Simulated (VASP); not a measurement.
A run of VASP 6.6.1 is set up as follows.

File INCAR:

```
SYSTEM = ScSnSe3
PREC = Accurate
ENCUT = 600
EDIFF = 1E-6
ISMEAR = 0
SIGMA = 0.1
LREAL = .False.
LASPH = .True.
NELM = 100
ALGO = Normal
ISIF = 3
LWAVE = .False.
LCHARG = .False.
GGA = PE
IBRION = 2
NSW = 100
EDIFFG = -0.01
```

Contents of KPOINTS:

```
regular mesh
0
Gamma
  8 8 8
  0 0 0
```

The input POSCAR:

```
ScSnSe3
1.0
    5.1605242826      0.0000000000      0.0000000000
    0.0000000000      5.1605242826      0.0000000000
    0.0000000000      0.0000000000      5.1605242826
Sc Sn Se
1 1 3
Direct
    0.5000000000      0.5000000000      0.5000000000
    0.0000000000      0.0000000000      0.0000000000
    0.0000000000      0.5000000000      0.5000000000
    0.5000000000      0.0000000000      0.5000000000
    0.5000000000      0.5000000000      0.0000000000
```

Potentials or basis: VASP PAW PBE potentials, release 64 (Sc_sv, Sn_d, Se).

Command:

```sh
$ cat potpaw_PBE.64/Sc_sv/POTCAR potpaw_PBE.64/Sn_d/POTCAR potpaw_PBE.64/Se/POTCAR > POTCAR
$ mpirun -np 1 vasp_std > vasp.out
```

Problem. What does it give for the space group after relaxing (to 0.1 Å)?

Solution. Pm-3m (No. 221).

Problem. Estimate the band gap on the k mesh.

Solution. Zero (an odd number of electrons rules out a gap without spin polarisation).

Problem. Estimate the relaxed volume.

Solution. 27.59 Å³/atom.

Final structure:
```yaml
crystal:
  lattice:
    - [5.16675, 0.00000, 0.00000]
    - [0.00000, 5.16675, 0.00000]
    - [0.00000, 0.00000, 5.16675]
  atoms:
    - { symbol: Sc, position: [0.50000, 0.50000, 0.50000] }
    - { symbol: Sn, position: [0.00000, 0.00000, 0.00000] }
    - { symbol: Se, position: [0.00000, 0.50000, 0.50000] }
    - { symbol: Se, position: [0.50000, 0.00000, 0.50000] }
    - { symbol: Se, position: [0.50000, 0.50000, 0.00000] }
```

Caveat: spin-orbit coupling is left out, which moves the levels of the heavy elements; an odd number of electrons without spin polarisation forces a metal; a magnetic or distorted state may lie lower.

The PBE cell relaxation behind this (5 atoms in its input) took 3.7 min on one MPI rank of Intel Xeon Platinum 8259CL (Skylake/Cascade Lake). The host was shared with other jobs, which can slow a run.
